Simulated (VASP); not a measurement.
Set up this calculation in VASP 6.6.1, as the native input.

```yaml
Task: single point
Functional: PBEsol
Potentials_or_basis: VASP PAW PBE potentials, release 64 (Fe)
Cutoff: 520 eV
k_mesh: 11 × 11 × 1
Occupations: fermi-dirac, width 0.08 eV
Spin: collinear spin, ferromagnetic start
Starting_moments: "[2.5, 2.5, 2.5] μB"
Dipole_correction: yes
Further_INCAR_settings: ALGO = Normal; EDIFF = 1e-06; NBANDS = 23
```

The structure of Fe lies in POSCAR:

```
Fe
1.0
    3.9430112925      0.0000000000      0.0000000000
   -1.9715056462      3.4147479467      0.0000000000
    0.0000000000      0.0000000000     17.6097000000
Fe
3
Direct
    0.1666666667      0.3333333333      0.4762801342
    0.5000000000      1.0000000000      0.4999999950
    0.8333333333      0.6666666667      0.5237198708
```

One way to write it, as run:

INCAR

```
SYSTEM = Fe
  PREC = Accurate
  ENCUT = 520
  EDIFF = 1E-6
  ISMEAR = -1
  SIGMA = 0.08
  LREAL = .False.
  LASPH = .True.
  NELM = 150
  ALGO = Normal
  ISIF = 2
  LWAVE = .False.
  LCHARG = .True.
  ISPIN = 2
  MAGMOM = 2.5 2.5 2.5
  LORBIT = 11
  LMAXMIX = 4
  LDIPOL = .True.
  IDIPOL = 3
  DIPOL = 0.5 0.5 0.500
  GGA = PS
  LELF = .True.
  LVHAR = .True.
  LVACPOTAV = .True.
  NBANDS = 23
```

KPOINTS

```
regular mesh
0
Gamma
  11 11 1
  0 0 0
```

Potentials or basis: VASP PAW PBE potentials, release 64 (Fe).

Launch:

```bash
$ cat potpaw_PBE.64/Fe/POTCAR > POTCAR
$ mpirun -np 1 vasp_std > vasp.out
```

Results of the run:

The largest force is 0.029 eV/Å, the net moment is 7.28 μB per cell and the site moments are Fe +2.48, +2.11 (each value once) μB. The valence electrons inside the program's atomic spheres are Fe 7.17, 7.31 (each value once).

Caveat: the PAW data sets were made with another functional, which shifts forces and pressure a little.

Run time: 5.2 min on 1 thread of AMD EPYC 7R13 Processor (Zen 3), on a shared host, peak memory 0.44 GiB.
